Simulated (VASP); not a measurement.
# SrNi2S2 (I4/mmm) in VASP: single point with PBE

Aim: the single point of SrNi2S2 with PBE.

Program: VASP 6.6.1. These are calculated values, not measurements. Logs are shortened: lines on timing, memory, paths and dates and some standing lists are left out, and cuts for length are marked.

## Step 1: The cell of the first run

The structure is tetragonal, space group I4/mmm (No. 139). Conventional cell: a = 3.708 Å, b = 3.708 Å, c = 12.547 Å, α = 90.00°, β = 90.00°, γ = 90.00°. Within 3.2 Å of S (site symmetry 4mm) lie 4 Ni at 2.31 Å and 4 Sr at 3.16 Å. Within 4.2 Å of Sr (site symmetry 4/mmm) lie 8 S at 3.16 Å and 8 Ni at 3.64 Å and 4 Sr at 3.71 Å. Within 3.1 Å of Ni (site symmetry -4m2) lie 4 S at 2.31 Å and 4 Ni at 2.62 Å.

## Step 2: Single point, PBE

File INCAR:

```
  ALGO = Normal
  EDIFF = 1E-6
  ENCUT = 600
  GGA = PE
  GGA_COMPAT = F
  ISIF = 2
  ISMEAR = 0
  LASPH = T
  LCHARG = F
  LREAL = F
  LWAVE = F
  NBANDS = 29
  NELM = 120
  PREC = Accurate
  SIGMA = 0.0172
```

File KPOINTS:

```
k-points
0
Gamma
  9 9 9
```

File POSCAR:

```
SrNi2S2
1.0
    0.0000000000      3.7075550000      0.0000000000
    3.7075550000      0.0000000000      0.0000000000
    1.8537780000      1.8537780000     -6.2733090000
S Sr Ni
2 1 2
Direct
    0.3600000000      0.3600000000      0.2800000000
    0.6400000000      0.6400000000      0.7200000000
    0.0000000000      0.0000000000      0.0000000000
    0.7500000000      0.2500000000      0.5000000000
    0.2500000000      0.7500000000      0.5000000000
```

Potentials or basis: VASP PAW PBE potentials, release 64 (S, Sr_sv, Ni).

The run is started by

```sh
$ cat potpaw_PBE.64/S/POTCAR potpaw_PBE.64/Sr_sv/POTCAR potpaw_PBE.64/Ni/POTCAR > POTCAR
$ mpirun -np 1 vasp_std > vasp.out
```

OUTCAR:

```text
EDIFF = 1E-6
   ENCUT = 600
   GGA = PE
   ISIF = 2
   ISMEAR = 0
   LASPH = T
   LREAL = F
   NELM = 120
   PREC = Accurate

 ion  position               nearest neighbor table
   1  0.360  0.360  0.280-   5 2.31   4 2.31   4 2.31   5 2.31   3 3.16   3 3.16   3 3.16   3 3.16

   2  0.640  0.640  0.720-   5 2.31   4 2.31   4 2.31   5 2.31   3 3.16   3 3.16   3 3.16   3 3.16

   3  0.000  0.000  0.000-   2 3.16   1 3.16   2 3.16   1 3.16   1 3.16   2 3.16   2 3.16   1 3.16
                             4 3.64   5 3.64   5 3.64   4 3.64   5 3.64   4 3.64   5 3.64   4 3.64
   4  0.750  0.250  0.500-   1 2.31   2 2.31   2 2.31   1 2.31   5 2.62   5 2.62   5 2.62   5 2.62
                             3 3.64   3 3.64   3 3.64   3 3.64
   5  0.250  0.750  0.500-   1 2.31   2 2.31   2 2.31   1 2.31   4 2.62   4 2.62   4 2.62   4 2.62
                             3 3.64   3 3.64   3 3.64   3 3.64

  LATTYP: Found a body centered tetragonal cell.
 ALAT       =     3.7075550000
 C/A-ratio  =     3.3840679370

  Lattice vectors:

 A1 = (  -1.8537780000,   1.8537770000,   6.2733090000)
 A2 = (   1.8537770000,  -1.8537780000,   6.2733090000)
 A3 = (   1.8537780000,   1.8537780000,  -6.2733090000)

Analysis of symmetry for initial positions (statically):
=====================================================================
 Subroutine PRICEL returns:
 Original cell was already a primitive cell.

 Routine SETGRP: Setting up the symmetry group for a
 body centered tetragonal supercell.

 Subroutine GETGRP returns: Found 16 space group operations
 (whereof 16 operations were pure point group operations)
 out of a pool of 16 trial point group operations.

The static configuration has the point symmetry D_4h.

Analysis of symmetry for dynamics (positions and initial velocities):
=====================================================================
 Subroutine PRICEL returns:
 Original cell was already a primitive cell.

 Routine SETGRP: Setting up the symmetry group for a
 body centered tetragonal supercell.

 Subroutine GETGRP returns: Found 16 space group operations
 (whereof 16 operations were pure point group operations)
 out of a pool of 16 trial point group operations.

The dynamic configuration has the point symmetry D_4h.

 Subroutine INISYM returns: Found 16 space group operations
 (whereof 16 operations are pure point group operations),
 and found     1 'primitive' translations

----------------------------------------------------------------------------------------

                                     Primitive cell

  volume of cell :      86.2327

  direct lattice vectors                    reciprocal lattice vectors
     0.000000000  3.707555000  0.000000000     0.000000000  0.269719532  0.079702775
     3.707555000  0.000000000  0.000000000     0.269719532  0.000000000  0.079702775
     1.853778000  1.853778000 -6.273309000     0.000000000  0.000000000 -0.159405507

  length of vectors
     3.707555000  3.707555000  6.799072845     0.281249281  0.281249281  0.159405507

  position of ions in fractional coordinates (direct lattice)
     0.360000000  0.360000000  0.280000000
     0.640000000  0.640000000  0.720000000
     0.000000000  0.000000000  0.000000000
     0.750000000  0.250000000  0.500000000
     0.250000000  0.750000000  0.500000000

  ion indices of the primitive-cell ions
   primitive index   ion index
                 1           1
                 2           2
                 3           3
                 4           4
                 5           5

----------------------------------------------------------------------------------------

 KPOINTS: k-points

Automatic generation of k-mesh.
 Grid dimensions read from file:
 generate k-points for:    9    9    9

 Generating k-lattice:

  Cartesian coordinates                     Fractional coordinates (reciprocal lattice)
     0.000000000  0.029968837  0.008855864     0.111111111  0.000000000  0.000000000
     0.029968837  0.000000000  0.008855864     0.000000000  0.111111111  0.000000000
     0.000000000  0.000000000 -0.017711723     0.000000000  0.000000000  0.111111111

  Length of vectors
     0.031249920  0.031249920  0.017711723

  Shift w.r.t. Gamma in fractional coordinates (k-lattice)
     0.000000000  0.000000000  0.000000000

 Subroutine IBZKPT returns following result:
 ===========================================

 Found     75 irreducible k-points:

 Following reciprocal coordinates:
            Coordinates               Weight
  0.000000  0.000000  0.000000      1.000000
  0.111111  0.000000  0.000000      8.000000
  0.222222  0.000000  0.000000      8.000000
  0.333333  0.000000  0.000000      8.000000
  0.444444  0.000000  0.000000      8.000000
  0.111111  0.111111  0.000000      8.000000
[... 16 lines left out ...]
 -0.333333  0.333333  0.000000      4.000000
  0.444444  0.444444  0.000000      8.000000
 [... further k-points ...]
   k-points           NKPTS =     75   k-points in BZ     NKDIM =     75   number of bands    NBANDS=     29
   number of dos      NEDOS =    301   number of ions     NIONS =      5
   total plane-waves  NPLWV =  48600
   dimension x,y,z NGX =    30 NGY =   30 NGZ =   54
   dimension x,y,z NGXF=    60 NGYF=   60 NGZF=  108
   ions per type =               2   1   2
   NGX,Y,Z   is equivalent  to a cutoff of  13.45, 13.45, 13.20 a.u.
   NGXF,Y,Z  is equivalent  to a cutoff of  26.90, 26.90, 26.41 a.u.
 SYSTEM =  unknown system
   PREC   = accura    normal or accurate (medium, high low for compatibility)
   ISTART =      0    job   : 0-new  1-cont  2-samecut
   ICHARG =      2    charge: 1-file 2-atom 10-const
   ISPIN  =      1    spin polarized calculation?
   LNONCOLLINEAR =      F non collinear calculations
   LSORBIT =      F    spin-orbit coupling
   LASPH  =      T    aspherical Exc in radial PAW
   ENCUT  =  600.0 eV  44.10 Ry    6.64 a.u.   7.40  7.40 13.58*2*pi/ulx,y,z
   NELM   =    120;   NELMIN=  2; NELMDL= -5     # of ELM steps
   EDIFF  = 0.1E-05   stopping-criterion for ELM
   LREAL  =      F    real-space projection
   EDIFFG = 0.1E-04   stopping-criterion for IOM
   NSW    =      0    number of steps for IOM
   IBRION =     -1    ionic relax: 0-MD 1-quasi-New 2-CG
   NFREE  =      0    steps in history (QN), initial steepest desc. (CG)
   ISIF   =      2    stress and relaxation
   ISYM   =      2    0-nonsym 1-usesym 2-fastsym
   POTIM  = 0.5000    time-step for ionic-motion
   TEBEG  =    0.0;   TEEND  =   0.0 temperature during run
   PSTRESS=    0.0 pullay stress
   NELECT =      42.0000    total number of electrons
   NUPDOWN=      -1.0000    fix difference up-down
   EMIN   =  10.00;   EMAX   =-10.00  energy-range for DOS
   EFERMI =   0.00;   METHOD = LEGACY
   ISMEAR =     0;   SIGMA  =   0.02  broadening in eV -4-tet -1-fermi 0-gaus
   EFERMI_NEDOS =   21; number of points for ismear=-14 and -15
   IALGO  =     38    algorithm
   IMIX   =      4    mixing-type and parameters
     AMIX     =   0.40;   BMIX     =  1.00
     AMIX_MAG =   1.60;   BMIX_MAG =  1.00
  volume/ion in A,a.u.               =      17.25       116.39
  Fermi-wavevector in a.u.,A,eV,Ry     =   1.288054  2.434069 22.573185  1.659082
  Thomas-Fermi vector in A             =   2.420031
   LORBIT       =      0    0 simple, 1 ext, 2 COOP (PROOUT), +10 PAW based schemes
   GGA     = PE    functional components
   LHFCALC =     F    Hartree Fock is set to
   AEXX    =    0.0000 exact exchange contribution
   IVDW    =     0    specifies the selected vdW correction
   LEPSILON=     F    determine dielectric tensor
   LRPA    =     F    only Hartree local field effects (RPA)
 non-spin polarized calculation
 Gauss-broadening in eV      SIGMA  =   0.02
  energy-cutoff  :      600.00
  volume of cell :       86.23
 maximum number of plane-waves:      2925
 NGX is ok and might be reduce to    30
   NGX = 15   NGY = 15   NGZ = 27

 number of electron      41.9999993 magnetization

 Free energy of the ion-electron system (eV)
  ---------------------------------------------------
  ext. energy  EPLUGINS =         0.00000000
  ---------------------------------------------------
  free energy    TOTEN  =       -24.91779112 eV

  energy without entropy =      -24.91620803  energy(sigma->0) =      -24.91699957

 E-fermi :   6.7451     XC(G=0): -10.7368

 val. band max:        6.7442985485   @ k =   0.3333   0.1111   0.0000
 cond. band min:       6.7458983967   @ k =   0.4444   0.1111   0.0000
 fundamental gap:      0.0015998481
 Fermi energy:         6.7451020562

 k-point     1 :       0.0000    0.0000    0.0000
  band No.  band energies     occupation
      1     -29.0584      2.00000
      2     -11.1827      2.00000
      3     -10.9378      2.00000
      4     -10.9378      2.00000
      5      -8.0131      2.00000
      6      -6.7811      2.00000
[... 21 lines left out ...]
     28      11.9213      0.00000
     29      11.9213      0.00000

 k-point     2 :       0.1111    0.0000    0.0000
  band No.  band energies     occupation
      1     -29.0547      2.00000
      2     -11.1675      2.00000
      3     -11.0074      2.00000
      4     -10.9322      2.00000
      5      -7.9166      2.00000
      6      -6.7976      2.00000
[... 21 lines left out ...]
     28      11.9753      0.00000
     29      12.2319      0.00000

 k-point     3 :       0.2222    0.0000    0.0000
  band No.  band energies     occupation
      1     -29.0453      2.00000
      2     -11.1739      2.00000
      3     -11.1276      2.00000
      4     -10.9180      2.00000
      5      -7.6691      2.00000
      6      -6.8409      2.00000
[... 21 lines left out ...]
     28      11.9795      0.00000
     29      12.0304      0.00000

 k-point     4 :       0.3333    0.0000    0.0000
  band No.  band energies     occupation
      1     -29.0346      2.00000
      2     -11.3489      2.00000
      3     -11.0805      2.00000
      4     -10.9016      2.00000
      5      -7.3690      2.00000
      6      -6.8994      2.00000
[... 21 lines left out ...]
     28      11.6408      0.00000
     29      12.4656      0.00000

 k-point     5 :       0.4444    0.0000    0.0000
  band No.  band energies     occupation
      1     -29.0276      2.00000
      2     -11.4569      2.00000
      3     -11.0483      2.00000
      4     -10.8909      2.00000
      5      -7.1287      2.00000
      6      -6.9730      2.00000
[... 21 lines left out ...]
     28      11.7683      0.00000
     29      12.1573      0.00000
[... 510 lines left out ...]
     28      11.8949      0.00000
     29      12.9621      0.00000

 k-point    22 :      -0.4444    0.3333   -0.0000
  band No.  band energies     occupation
      1     -29.0050      2.00000
      2     -11.3404      2.00000
      3     -11.2131      2.00000
      4     -10.9949      2.00000
      5      -6.9612      2.00000
      6      -6.7441      2.00000
[... 21 lines left out ...]
     28      12.2797      0.00000
     29      13.0415      0.00000

 k-point    23 :      -0.3333    0.3333    0.0000
  band No.  band energies     occupation
      1     -29.0117      2.00000
      2     -11.2706      2.00000
      3     -11.2197      2.00000
      4     -11.0136      2.00000
      5      -7.0909      2.00000
      6      -6.7429      2.00000
[... 21 lines left out ...]
     28      11.5305      0.00000
     29      13.2207      0.00000

 k-point    24 :       0.4444    0.4444    0.0000
  band No.  band energies     occupation
      1     -28.9984      2.00000
      2     -11.3067      2.00000
      3     -11.3006      2.00000
      4     -10.9800      2.00000
      5      -6.8813      2.00000
      6      -6.7053      2.00000
[... 21 lines left out ...]
     28      11.8743      0.00000
     29      12.4716      0.00000

 [... further k-points ...]

------------------------ aborting loop because EDIFF is reached ----------------------------------------

  FORCE on cell =-STRESS in cart. coord.  units (eV):
  Direction    XX          YY          ZZ          XY          YZ          ZX
  --------------------------------------------------------------------------------------
  -------------------------------------------------------------------------------------
  Total        0.6127610      0.6127610     -3.7107529     -0.0000000      0.0000003      0.0000003
  in kB       11.3849159     11.3849159    -68.9446757     -0.0000000      0.0000055      0.0000055
  external PRESSURE =     -15.3916146 kB  Pullay stress =       0.0000000 kB

 VOLUME and BASIS-vectors are now :
 -----------------------------------------------------------------------------
  energy-cutoff  :      600.00
  volume of cell :       86.23
      direct lattice vectors                 reciprocal lattice vectors
     0.000000000  3.707555000  0.000000000     0.000000000  0.269719532  0.079702775
     3.707555000  0.000000000  0.000000000     0.269719532  0.000000000  0.079702775
     1.853778000  1.853778000 -6.273309000     0.000000000  0.000000000 -0.159405507

 POSITION                                       TOTAL-FORCE (eV/Angst)
 -----------------------------------------------------------------------------------
      1.85378      1.85378     -1.75653         0.000000      0.000000     -0.275784
      3.70756      3.70756     -4.51678        -0.000000     -0.000000      0.275784
      0.00000      0.00000      0.00000         0.000000     -0.000000     -0.000000
      1.85378      3.70756     -3.13665         0.000000     -0.000000      0.000000
      3.70756      1.85378     -3.13665        -0.000000      0.000000     -0.000000
 -----------------------------------------------------------------------------------
    total drift:                                0.000000     -0.000000      0.000000

  FREE ENERGIE OF THE ION-ELECTRON SYSTEM (eV)
  ---------------------------------------------------
  free  energy   TOTEN  =       -24.9177911191 eV

  energy  without entropy=      -24.9162080280  energy(sigma->0) =      -24.91699957
```

Run time: 7.5 min. Hardware: 1 thread of Intel Xeon 8259CL, shared host; peak memory 0.37 GiB.

What came out:

```
Free energy            : -24.9178 eV
Pressure               : -1.5 GPa
Largest force          : 0.276 eV/Å
Band gap on the k mesh : zero (bands 21 and 22 overlap by 0.61 eV)
```

Forces on the atoms (eV/Å):
```
S    0.000  0.000 -0.276
S    0.000  0.000  0.276
Sr   0.000  0.000  0.000
Ni   0.000  0.000  0.000
Ni   0.000  0.000  0.000
```

Stress tensor (GPa, compression positive):
```
 1.14  0.00  0.00
 0.00  1.14  0.00
 0.00  0.00 -6.89
```

Levels at points of the mesh, in eV from the Fermi level:
| k point | band 19 | band 20 | band 21 | band 22 | band 23 | band 24 |
| --- | --- | --- | --- | --- | --- | --- |
| (0.00, 0.00, 0.00) | -0.08 | -0.02 | 0.49 | 0.49 | 0.75 | 1.15 |

Caveat: the stress differs along the axes, from -7 to 1 GPa; the run has no spin polarisation. Spin polarisation is off, so any magnetic state and its effect on volume and gap are missing.
